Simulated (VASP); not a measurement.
# Cs2SnI6 (Fm-3m) in VASP: further runs, part 3 of 3

VASP 6.6.1. Earlier steps stand in the parts before.

## (4) Electric field gradients, r2SCAN

Contents of POSCAR:

```
Cs2SnI6
1.0
    0.0000000000      5.8150000000      5.8150000000
    5.8150000000      0.0000000000      5.8150000000
    5.8150000000      5.8150000000      0.0000000000
Cs Sn I
2 1 6
Direct
    0.2500000000      0.2500000000      0.2500000000
    0.7500000000      0.7500000000      0.7500000000
    0.0000000000      0.0000000000      0.0000000000
    0.7512468976      0.2487531024      0.2487531024
    0.2487531024      0.7512468976      0.2487531024
    0.2487531024      0.7512468976      0.7512468976
    0.7512468976      0.2487531024      0.7512468976
    0.2487531024      0.2487531024      0.7512468976
    0.7512468976      0.7512468976      0.2487531024
```

Contents of INCAR.step1:

```
  PREC = Accurate
  ENCUT = 440
  ISMEAR = -1
  SIGMA = 0.02
  LREAL = F
  LASPH = T
  NELM = 120
  NBANDS = 47
  GGA = PE
  ALGO = Normal
  EDIFF = 1E-5
  LWAVE = T
  LCHARG = F
  GGA_COMPAT = F
```

Contents of INCAR.step2:

```
  PREC = Accurate
  ENCUT = 440
  EDIFF = 1E-7
  ISMEAR = -1
  SIGMA = 0.02
  LREAL = F
  LASPH = T
  NELM = 120
  ALGO = Normal
  ISIF = 2
  LWAVE = F
  LCHARG = F
  METAGGA = R2SCAN
  LMIXTAU = T
  LEFG = T
  NBANDS = 47
  ISTART = 1
  GGA_COMPAT = F
```

Contents of KPOINTS:

```
Automatic mesh
0
Gamma
  5 5 5
```

Potentials or basis: VASP PAW PBE potentials, release 64 (Cs_sv, Sn_d, I).

The run is started by

```
$ cat potpaw_PBE.64/Cs_sv/POTCAR potpaw_PBE.64/Sn_d/POTCAR potpaw_PBE.64/I/POTCAR > POTCAR
$ cp INCAR.step1 INCAR
$ mpirun -np 1 vasp_std > vasp.out
$ cp INCAR.step2 INCAR
$ mpirun -np 1 vasp_std > vasp.out
```

OUTCAR:

```text
PREC = Accurate
   ENCUT = 440
   EDIFF = 1E-7
   ISMEAR = -1
   LREAL = F
   LASPH = T
   NELM = 120
   ISIF = 2
   METAGGA = R2SCAN
   ISTART = 1

 ion  position               nearest neighbor table
   1  0.250  0.250  0.250-
   2  0.750  0.750  0.750-
   3  0.000  0.000  0.000-   4 2.89   5 2.89   6 2.89   7 2.89   8 2.89   9 2.89
   4  0.751  0.249  0.249-   3 2.89
   5  0.249  0.751  0.249-   3 2.89
   6  0.249  0.751  0.751-   3 2.89
   7  0.751  0.249  0.751-   3 2.89
   8  0.249  0.249  0.751-   3 2.89
   9  0.751  0.751  0.249-   3 2.89

  LATTYP: Found a face centered cubic cell.
 ALAT       =    11.6300000000

  Lattice vectors:

 A1 = (   0.0000000000,   5.8150000000,   5.8150000000)
 A2 = (   5.8150000000,   0.0000000000,   5.8150000000)
 A3 = (   5.8150000000,   5.8150000000,   0.0000000000)

Analysis of symmetry for initial positions (statically):
=====================================================================
 Subroutine PRICEL returns:
 Original cell was already a primitive cell.

 Routine SETGRP: Setting up the symmetry group for a
 face centered cubic supercell.

 Subroutine GETGRP returns: Found 48 space group operations
 (whereof 48 operations were pure point group operations)
 out of a pool of 48 trial point group operations.

The static configuration has the point symmetry O_h .

Analysis of symmetry for dynamics (positions and initial velocities):
=====================================================================
 Subroutine PRICEL returns:
 Original cell was already a primitive cell.

 Routine SETGRP: Setting up the symmetry group for a
 face centered cubic supercell.

 Subroutine GETGRP returns: Found 48 space group operations
 (whereof 48 operations were pure point group operations)
 out of a pool of 48 trial point group operations.

The dynamic configuration has the point symmetry O_h .

 Subroutine INISYM returns: Found 48 space group operations
 (whereof 48 operations are pure point group operations),
 and found     1 'primitive' translations

----------------------------------------------------------------------------------------

                                     Primitive cell

  volume of cell :     393.2594

  direct lattice vectors                    reciprocal lattice vectors
     0.000000000  5.815000000  5.815000000    -0.085984523  0.085984523  0.085984523
     5.815000000  0.000000000  5.815000000     0.085984523 -0.085984523  0.085984523
     5.815000000  5.815000000  0.000000000     0.085984523  0.085984523 -0.085984523

  length of vectors
     8.223651865  8.223651865  8.223651865     0.148929562  0.148929562  0.148929562

  position of ions in fractional coordinates (direct lattice)
     0.250000000  0.250000000  0.250000000
     0.750000000  0.750000000  0.750000000
     0.000000000  0.000000000  0.000000000
     0.751246898  0.248753102  0.248753102
[... 105 lines left out ...]
 non-spin polarized calculation
  energy-cutoff  :      440.00
  volume of cell :      393.26
 maximum number of plane-waves:      8291
   NGX = 29   NGY = 29   NGZ = 29

 number of electron      74.0000021 magnetization

 Free energy of the ion-electron system (eV)
  ---------------------------------------------------
  ext. energy  EPLUGINS =         0.00000000
  ---------------------------------------------------
  free energy    TOTEN  =      -231.72646753 eV

  energy without entropy =     -231.72637529  energy(sigma->0) =     -231.72642141

 E-fermi :   1.7498     XC(G=0):  -8.3524

 val. band max:        1.6325411227   @ k =   0.0000   0.0000   0.0000
 cond. band min:       1.8241090282   @ k =   0.0000   0.0000   0.0000
 fundamental gap:      0.1915679055
 Fermi energy:         1.7497525524

 k-point     1 :       0.0000    0.0000    0.0000
  band No.  band energies     occupation
      1     -20.4956      2.00000
      2     -20.4956      2.00000
      3     -20.4305      2.00000
      4     -20.4305      2.00000
      5     -20.4305      2.00000
      6     -19.3477      2.00000
[... 489 lines left out ...]
     46       8.2306      0.00000
     47       8.3222      0.00000

------------------------ aborting loop because EDIFF is reached ----------------------------------------

  FORCE on cell =-STRESS in cart. coord.  units (eV):
  Direction    XX          YY          ZZ          XY          YZ          ZX
  --------------------------------------------------------------------------------------
  -------------------------------------------------------------------------------------
  Total        1.0104753      1.0104753      1.0104753      0.0000000     -0.0000000     -0.0000000
  in kB        4.1167749      4.1167749      4.1167749      0.0000000     -0.0000000     -0.0000000
  external PRESSURE =       4.1167749 kB  Pullay stress =       0.0000000 kB

 VOLUME and BASIS-vectors are now :
 -----------------------------------------------------------------------------
  energy-cutoff  :      440.00
  volume of cell :      393.26
      direct lattice vectors                 reciprocal lattice vectors
     0.000000000  5.815000000  5.815000000    -0.085984523  0.085984523  0.085984523
     5.815000000  0.000000000  5.815000000     0.085984523 -0.085984523  0.085984523
     5.815000000  5.815000000  0.000000000     0.085984523  0.085984523 -0.085984523

 POSITION                                       TOTAL-FORCE (eV/Angst)
 -----------------------------------------------------------------------------------
      2.90750      2.90750      2.90750         0.000000     -0.000000      0.000000
      8.72250      8.72250      8.72250        -0.000000      0.000000     -0.000000
      0.00000      0.00000      0.00000        -0.000000     -0.000000      0.000000
      2.89300      5.81500      5.81500        -0.143812     -0.000000      0.000000
      5.81500      2.89300      5.81500        -0.000000     -0.143812      0.000000
      8.73700      5.81500      5.81500         0.143812     -0.000000      0.000000
      5.81500      8.73700      5.81500        -0.000000      0.143812      0.000000
      5.81500      5.81500      2.89300        -0.000000     -0.000000     -0.143812
      5.81500      5.81500      8.73700        -0.000000     -0.000000      0.143812
 -----------------------------------------------------------------------------------
    total drift:                                0.000000     -0.000000      0.000000

  FREE ENERGIE OF THE ION-ELECTRON SYSTEM (eV)
  ---------------------------------------------------
  free  energy   TOTEN  =      -231.7264675301 eV

  energy  without entropy=     -231.7263752915  energy(sigma->0) =     -231.72642141

 Electric field gradients (V/A^2)
---------------------------------------------------------------------
 ion       V_xx      V_yy      V_zz      V_xy      V_xz      V_yz
---------------------------------------------------------------------
   1      -0.000    -0.000     0.000     0.001     0.001     0.001
   2      -0.000    -0.000     0.000     0.001     0.001     0.001
   3      -0.000    -0.000    -0.000     0.003     0.003     0.003
   4     556.565  -278.282  -278.282     0.000     0.000    -0.000
   5    -278.282   556.565  -278.282     0.000    -0.000     0.000
   6     556.565  -278.282  -278.282     0.000     0.000    -0.000
   7    -278.282   556.565  -278.282     0.000    -0.000     0.000
   8    -278.282  -278.282   556.565    -0.000     0.000     0.000
   9    -278.282  -278.282   556.565    -0.000     0.000     0.000
---------------------------------------------------------------------

 Electric field gradients after diagonalization (V/A^2)
 (convention: |V_zz| > |V_xx| > |V_yy|)
----------------------------------------------------------------------
 ion       V_xx      V_yy      V_zz     asymmetry (V_yy - V_xx)/ V_zz
----------------------------------------------------------------------
   1      -0.001    -0.001     0.002       0.000
   2      -0.001    -0.001     0.002       0.000
   3      -0.003    -0.003     0.006       0.000
   4    -278.283  -278.282   556.565       0.000
   5    -278.283  -278.282   556.565       0.000
   6    -278.283  -278.282   556.565       0.000
   7    -278.283  -278.282   556.565       0.000
   8    -278.283  -278.282   556.565       0.000
   9    -278.283  -278.282   556.565       0.000
----------------------------------------------------------------------

           NMR quadrupolar parameters

 Cq : quadrupolar parameter    Cq=e*Q*V_zz/h
 eta: asymmetry parameters     (V_yy - V_xx)/ V_zz
 Q  : nuclear electric quadrupole moment in mb (millibarn)
----------------------------------------------------------------------
 ion       Cq(MHz)       eta       Q (mb)
----------------------------------------------------------------------
   1       0.000       0.000       1.000
   2       0.000       0.000       1.000
   3       0.000       0.000       1.000
   4       1.346       0.000       1.000
   5       1.346       0.000       1.000
   6       1.346       0.000       1.000
   7       1.346       0.000       1.000
   8       1.346       0.000       1.000
   9       1.346       0.000       1.000
----------------------------------------------------------------------
```

Run time: 9.3 min. Hardware: 1 thread of Intel Xeon 6975P-C (Granite Rapids), shared host; peak memory 0.55 GiB.

What came out:

| Item | Value |
| --- | --- |
| Free energy | -231.7265 eV |
| Pressure | 0.4 GPa |
| Largest force | 0.144 eV/Å |
| Band gap on the k mesh | 0.19 eV |
| Largest electric field gradient by atom | Cs +0.0; Sn +0.0; I +556.6 V/Å² |

Forces on the atoms (eV/Å):
```
Cs   0.000  0.000  0.000
Cs   0.000  0.000  0.000
Sn   0.000  0.000  0.000
I   -0.144  0.000  0.000
I    0.000 -0.144  0.000
I    0.144  0.000  0.000
I    0.000  0.144  0.000
I    0.000  0.000 -0.144
I    0.000  0.000  0.144
```

Levels at points of the mesh, in eV from the valence-band top:
```
           k point  band 35  band 36  band 37  band 38  band 39  band 40
(0.00, 0.00, 0.00)     0.00     0.00     0.00     0.19     4.39     4.39
```

Electric field gradients, principal values (V/Å²):
| atom | least | middle | greatest (by size) |
| --- | --- | --- | --- |
| 1 Cs | -0.001 | -0.001 | 0.002 |
| 2 Cs | -0.001 | -0.001 | 0.002 |
| 3 Sn | -0.003 | -0.003 | 0.006 |
| 4 I | -278.282 | -278.283 | 556.565 |
| 5 I | -278.282 | -278.283 | 556.565 |
| 6 I | -278.282 | -278.283 | 556.565 |
| 7 I | -278.282 | -278.283 | 556.565 |
| 8 I | -278.282 | -278.283 | 556.565 |
| 9 I | -278.282 | -278.283 | 556.565 |

Caveat: semilocal functionals underestimate gaps, and a narrow one can read as zero; without QUAD_EFG the Cq values of the log hold for a quadrupole moment of 1 mb, not for the nuclei; the PAW data sets were made with another functional, which shifts forces and pressure a little; spin-orbit coupling is left out, which moves the levels of the heavy elements; an odd mesh through Γ misses points on the zone boundary, where band edges can lie.

## (5) Overview

| level | potentials or basis | cell | cutoff (eV) | gap on the mesh (eV) | pressure (GPa) | largest force (eV/Å) |
| --- | --- | --- | --- | --- | --- | --- |
| PBE | VASP PAW PBE potentials, release 64 (Cs_sv, Sn_d, I) | as given, atomic positions A | 400 | 0.18 | 1.6 | 0.31 |
| LDA | VASP PAW LDA potentials, release 64 (Cs_sv, Sn_d, I) | as given, atomic positions B | 400 | none | -1.4 | 0.16 |
| r2SCAN | VASP PAW PBE potentials, release 64 (Cs_sv, Sn_d, I) | as given, atomic positions B | 440 | 0.19 | 0.4 | 0.14 |

Alike in all rows: task electric field gradients; no spin polarisation; k mesh 5 × 5 × 5; smearing fermi-dirac 0.02 eV.

Caveats: semilocal functionals underestimate gaps, and a narrow one can read as zero; spin-orbit coupling is left out, which moves the levels of the heavy elements; an odd mesh through Γ misses points on the zone boundary, where band edges can lie (at least some runs); the PAW data sets were made with another functional, which shifts forces and pressure a little (at least some runs).

Absolute energies hang on the potentials; compare differences alone.

The gap in the log of VASP goes by the Fermi energy; the results here count the filled bands.